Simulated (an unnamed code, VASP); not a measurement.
One calculation of Al4B2Te3, two programs

```xyz
9
Lattice="6.7615 0.0000 0.0000 -3.3807 5.8556 0.0000 0.0000 0.0000 4.6073" Properties=species:S:1:pos:R:3 pbc="T T T"
Al    0.0000    3.9037    2.3037
Al    3.3807    1.9519    2.3037
Al    0.0000    3.9037    0.0000
Al    3.3807    1.9519    0.0000
B     0.0000    0.0000    2.3037
B     0.0000    0.0000    0.0000
Te    3.3807    0.0000    2.3037
Te   -1.6904    2.9278    2.3037
Te    1.6904    2.9278    2.3037
```

Alike in both runs: task relaxation of cell and atoms; functional PBE; k mesh 3 × 3 × 4; occupations gaussian, width 0.1 eV; no spin polarisation.

|  | VASP | unnamed code |
| --- | --- | --- |
| version | VASP 6.6.1 | unnamed code |
| potentials or method | VASP PAW PBE potentials, release 64 (Al, B, Te), cutoff 600 eV | scalar-relativistic, plane waves, PAW |
| valence electrons in the cell | 36 | 66 |

VASP gave:

| Item | Value |
| --- | --- |
| gap on the k mesh at the Fermi level, each at its own relaxed structure (eV) | none |
| relaxed volume (Å³/atom) | 38.42 |
| relaxed cell length with the largest relative difference (Å) | 9.181 |

Q: What did the unnamed code give for the same quantities?

A: gap on the k mesh at the Fermi level, each at its own relaxed structure (eV): none; relaxed volume (Å³/atom): 38.20; relaxed cell length with the largest relative difference (Å): 9.156.

A gap of «none» marks a metal or a gap that the smearing closes. VASP's potentials hold 36 valence electrons a cell and the unnamed code's 66, so a difference there can come from the potentials and not from the codes.

Spin-orbit coupling is off throughout. Noted on VASP's run: the volume moved by over 15 %.

Run times:

- unnamed code: 88 s of wall time on 1 thread of an Arm Neoverse V1, started by `dft run input.yaml --threads 1 --pin off --max-ram 2048MiB --backend cpu --events-out ev --progress --plain --runs-dir out`.

Each time is that of a single run on a shared host, so it is rough. The unnamed code's time covers its whole relaxation, of 12 steps. The unnamed code was a development build. These times show the scale of the cost.
